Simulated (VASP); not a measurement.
Write the native input for VASP 6.6.1 that does the following.

- Task: single point
- Functional: PBE
- Potentials or basis: VASP PAW PBE potentials, release 64 (Sc_sv, Ga_d, P, As)
- Cutoff: 520 eV
- k mesh: 6 × 6 × 2
- Occupations: gaussian, width 0.1 eV
- Spin: no spin polarisation
- Dipole correction: no
- Further INCAR settings: ALGO = Normal; EDIFF = 1e-07; NBANDS = 35

The structure of ScGa2AsP2 lies in POSCAR:

```
ScGa2AsP2
1.0
    4.1053517700      0.0000000000      0.0000000000
   -2.0526758900      3.5553389300      0.0000000000
    0.0000000000      0.0000000000      7.8085305700
Sc Ga P As
1 2 2 1
Direct
    0.0000000000      0.0000000000      0.0000000000
    0.6666666700      0.3333333300      0.5000000000
    0.3333333300      0.6666666700      0.5000000000
    0.0000000000      0.0000000000      0.7886605200
    0.0000000000      0.0000000000      0.2113394800
    0.0000000000      0.0000000000      0.5000000000
```

The cell was generated, and may not be a known phase.

One way to write it, as run:

INCAR

```
SYSTEM = ScGa2AsP2
ALGO     = Normal         ! electronic algorithm
EDIFF    = 1E-7           ! SCF threshold, eV
ENCUT    = 520            ! plane-wave cutoff, eV
GGA      = PE             ! functional
ISIF     = 2              ! what is computed and relaxed
ISMEAR   = 0              ! smearing method
LASPH    = .True.         ! aspherical terms in the spheres
LCHARG   = .False.        ! write CHGCAR
LREAL    = .False.        ! projectors in reciprocal space
LWAVE    = .False.        ! write WAVECAR
NBANDS   = 35             ! bands
NELM     = 80             ! most SCF steps
PREC     = Accurate       ! precision mode
SIGMA    = 0.1            ! smearing width, eV
```

KPOINTS

```
k-points
0
Gamma
  6 6 2
  0 0 0
```

Potentials or basis: VASP PAW PBE potentials, release 64 (Sc_sv, Ga_d, P, As).

Launch:

```console
$ cat potpaw_PBE.64/Sc_sv/POTCAR potpaw_PBE.64/Ga_d/POTCAR potpaw_PBE.64/P/POTCAR potpaw_PBE.64/As/POTCAR > POTCAR
$ mpirun -np 1 vasp_std > vasp.out
```

Results of the run:

```
Pressure               : 62.8 GPa
Largest force          : 20.492 eV/Å
Band gap on the k mesh : zero (bands 26 and 27 overlap by 2.00 eV)
```

Caveat: the k points lie up to 0.40 Å⁻¹ apart, too coarse for converged energies and pressures of a metal; atoms lie so close that the PAW spheres overlap strongly, which falsifies energies and pressures; forces of over 1 eV/Å act on the atoms, so gaps and moduli don't describe the material at rest.

Run time: 70 s on 1 thread of Intel(R) Xeon(R) Platinum 8488C (Sapphire Rapids), on a shared host, peak memory 0.27 GiB.
